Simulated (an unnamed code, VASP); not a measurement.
## MoS2 in VASP and in the unnamed code

File INCAR:

```
  PREC = Accurate
  ENCUT = 520
  EDIFF = 1E-6
  ISMEAR = -1
  SIGMA = 0.03
  LREAL = F
  LASPH = T
  NELM = 80
  ALGO = Normal
  ISIF = 2
  LWAVE = F
  LCHARG = F
  NBANDS = 35
```

The input KPOINTS:

```
regular mesh
0
Gamma
  10 10 3
```

Contents of POSCAR:

```
MoS2
1.0
    3.1610016016      0.0474150240      0.0474150240
   -1.5394381855      2.7138001764      0.0173551033
    0.1844250000      0.1844250000     12.2950000000
Mo S
2 4
Direct
    0.3333333333      0.6666666667      0.2500000000
    0.6666666667      0.3333333333      0.7500000000
    0.3333333333      0.6666666667      0.6275000000
    0.6666666667      0.3333333333      0.1275000000
    0.3333333333      0.6666666667      0.8725000000
    0.6666666667      0.3333333333      0.3725000000
```

Input for the unnamed code:

```yaml
crystal:
  lattice:
    - [3.1610016016, 0.047415024, 0.047415024]
    - [-1.5394381855, 2.7138001764, 0.0173551033]
    - [0.184425, 0.184425, 12.295]
  atoms:
    - { symbol: Mo, position: [0.3333333333, 0.6666666667, 0.25] }
    - { symbol: Mo, position: [0.6666666667, 0.3333333333, 0.75] }
    - { symbol: S, position: [0.3333333333, 0.6666666667, 0.6275] }
    - { symbol: S, position: [0.6666666667, 0.3333333333, 0.1275] }
    - { symbol: S, position: [0.3333333333, 0.6666666667, 0.8725] }
    - { symbol: S, position: [0.6666666667, 0.3333333333, 0.3725] }
kpoints:
  mp_grid: { grid: [10, 10, 3] }
  band_path:
    path:
      - [0.0, 0.0, 0.0]
      - [0.0, -0.5, 0.0]
      - [0.0, 0.0, 0.5]
      - [0.0, 0.0, 0.0]
      - [-0.5, 0.0, 0.0]
      - [-0.5, 0.5, -0.5]
      - [0.0, 0.0, 0.0]
      - [-0.5, 0.0, -0.5]
      - [-0.5, 0.5, 0.0]
    npoints: 5
scf:
  occupations: { method: fermi_dirac, width: 0.03 }
hamiltonian:
  xc: lda
  pseudopotentials: { kind: all_electron, lapw: { basis_error: 0.001 } }
output:
  forces: true
  stress: true
  eigenvalues: true
```

Change from the starting cell: equal xy, yz and zx shear strains of +3 %.

Alike in both runs: task single point; functional LDA; k mesh 10 × 10 × 3; occupations fermi-dirac, width 0.03 eV; no spin polarisation.

|  | VASP | unnamed code |
| --- | --- | --- |
| version | VASP 6.6.1 | unnamed code |
| potentials or method | VASP PAW LDA potentials, release 64 (Mo_sv, S), cutoff 520 eV | all-electron LAPW, scalar-relativistic |

VASP gave:

| Quantity | Value |
| --- | --- |
| pressure (GPa) | 1.6 |
| traceless stress, the component that is largest in VASP (GPa) | 4.52 |
| rms of the force components (eV/Å) | 0.498 |

**Question.** What did the unnamed code give for the same quantities?

**Answer.** Pressure (GPa): 1.6; traceless stress, the component that is largest in VASP (GPa): 4.56; rms of the force components (eV/Å): 0.495.

LDA's correlation is that of Perdew and Zunger in VASP and of Perdew and Wang (1992) in the unnamed code. Atom by atom the forces differ by 0.004 eV/Å (rms over components). The unnamed code ran all-electron here, and VASP with PAW potentials.

Run times:

|  | VASP | unnamed code |
| --- | --- | --- |
| wall time | not given | 156 s |
| run on | 1 core | 2 threads |
| processor | Intel Xeon 8259CL | Intel Xeon Platinum 8259CL (Skylake/Cascade Lake) |
| launch command | `mpirun -np 1 vasp_std > vasp.out` | `dft run input.yaml --threads 2 --pin off --max-ram 8192MiB --backend cpu --events-out ev --progress --plain --runs-dir out` |

Each run was timed once on a host shared with other jobs, which can slow it. A time includes anything else that the run computed. The unnamed code was a development build. These times show the scale of the cost.
